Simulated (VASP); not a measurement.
A run of VASP 6.6.1 is set up as follows.

Contents of POSCAR:

```
Ta2N
1.0
    5.2909180176      0.0000000000      0.0000000000
   -2.6454590088      4.5820694126      0.0000000000
    0.0000000000      0.0000000000      4.9303267199
Ta N
6 3
Direct
    0.6667473001      0.6667473001      0.7533372614
    0.0000000000      0.3332526999      0.7533372614
    0.3332526999      0.0000000000      0.7533372614
    0.3332526999      0.3332526999      0.2466627386
    0.0000000000      0.6667473001      0.2466627386
    0.6667473001      0.0000000000      0.2466627386
    0.6666666667      0.3333333333      0.5000000000
    0.3333333333      0.6666666667      0.5000000000
    0.0000000000      0.0000000000      0.0000000000
```

Contents of INCAR.step1:

```
SYSTEM = Ta2N
PREC = Accurate
ENCUT = 520
ISMEAR = 0
SIGMA = 0.1
LREAL = .FALSE.
LASPH = .TRUE.
NELM = 80
NBANDS = 50
GGA = PE
ALGO = Normal
EDIFF = 1E-4
LWAVE = .TRUE.
LCHARG = .FALSE.
KPAR = 4
```

INCAR.step2

```
SYSTEM = Ta2N
PREC = Accurate
ENCUT = 520
EDIFF = 1E-7
ISMEAR = 0
SIGMA = 0.1
LREAL = .FALSE.
LASPH = .TRUE.
NELM = 80
ALGO = Normal
ISIF = 2
LWAVE = .FALSE.
LCHARG = .FALSE.
METAGGA = R2SCAN
LMIXTAU = .TRUE.
NBANDS = 50
ISTART = 1
KPAR = 4
```

File KPOINTS:

```
Automatic mesh
0
G
  12 12 8
  0 0 0
```

Potentials or basis: VASP PAW PBE potentials, release 64 (Ta_pv, N).

Launch:

```sh
$ cat potpaw_PBE.64/Ta_pv/POTCAR potpaw_PBE.64/N/POTCAR > POTCAR
$ cp INCAR.step1 INCAR
$ mpirun -np 4 vasp_std > vasp.out
$ cp INCAR.step2 INCAR
$ mpirun -np 4 vasp_std > vasp.out
```

What does it give for the band gap on the k mesh?

Zero (an odd number of electrons rules out a gap without spin polarisation).

Estimate the largest force.

0.023 eV/Å.

What does it give for the pressure?

1.2 GPa.

Forces on the atoms (eV/Å):
```
Ta  -0.002 -0.003  0.023
Ta  -0.002  0.003  0.023
Ta   0.003  0.000  0.023
Ta   0.002  0.003 -0.023
Ta   0.002 -0.003 -0.023
Ta  -0.003  0.000 -0.023
N    0.000  0.000  0.000
N    0.000  0.000  0.000
N    0.000  0.000  0.000
```

Caveat: the PAW data sets were made with another functional, which shifts forces and pressure a little; spin-orbit coupling is left out, which moves the levels of the heavy elements.

Cost: the r2SCAN single point behind this (9 atoms in its input) took 14 min on 4 MPI ranks of virtual AMD Turin. The host was shared, so the time is rough.
